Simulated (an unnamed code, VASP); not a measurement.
## CuSbSe4 in VASP and in the unnamed code

```
Cu Sb Se
1.0
     5.17158    0.00000    0.00000
     0.00000    5.17158    0.00000
     0.00000    0.00000    5.49187
Cu Sb Se
1 1 4
Direct
  0.00000 0.00000 0.06129
  0.50000 0.50000 0.34833
  0.50000 0.00000 0.04503
  0.00000 0.50000 0.04503
  0.50000 0.00000 0.57780
  0.00000 0.50000 0.57780
```

Alike in both runs: functional PBE; k mesh 6 × 6 × 6; occupations gaussian, width 0.1 eV; no spin polarisation.

The unnamed code relaxed the structure, and its values are those at the end. VASP's run is a single point on that final structure, the one shown.

|  | VASP | unnamed code |
| --- | --- | --- |
| version | VASP 6.6.1 | unnamed code |
| potentials or method | VASP PAW PBE potentials, release 64 (Cu, Sb, Se) | scalar-relativistic, plane waves, PAW |
| plane-wave cutoff (eV) | 520 | 420 |
| valence electrons in the cell | 40 | 98 |

The unnamed code gave:

* gap on the k mesh at the Fermi level (eV): none
* pressure (GPa): 0.0
* rms of the force components (eV/Å): 0.001

Question: Estimate VASP's values.

Answer: gap on the k mesh at the Fermi level (eV): none; pressure (GPa): 0.0; rms of the force components (eV/Å): 0.004.

A gap of «none» marks a metal or a gap that the smearing closes. With one functional, cell and mesh, what is left measures potentials, basis and numerics. VASP's potentials hold 40 valence electrons a cell and the unnamed code's 98, so a difference there can come from the potentials and not from the codes.

Neither program's run includes spin-orbit coupling.

Run times:

- unnamed code: 228 s of wall time on 1 thread of an Arm Neoverse V1, started by `dft run input.yaml --threads 1 --pin off --max-ram 2560MiB --backend cpu --events-out ev --progress --plain --runs-dir out`.

Each run was timed once on a shared host, so it is rough. The unnamed code's time covers its whole relaxation, of 6 steps. The unnamed code was a development build. These times show the scale of the cost.
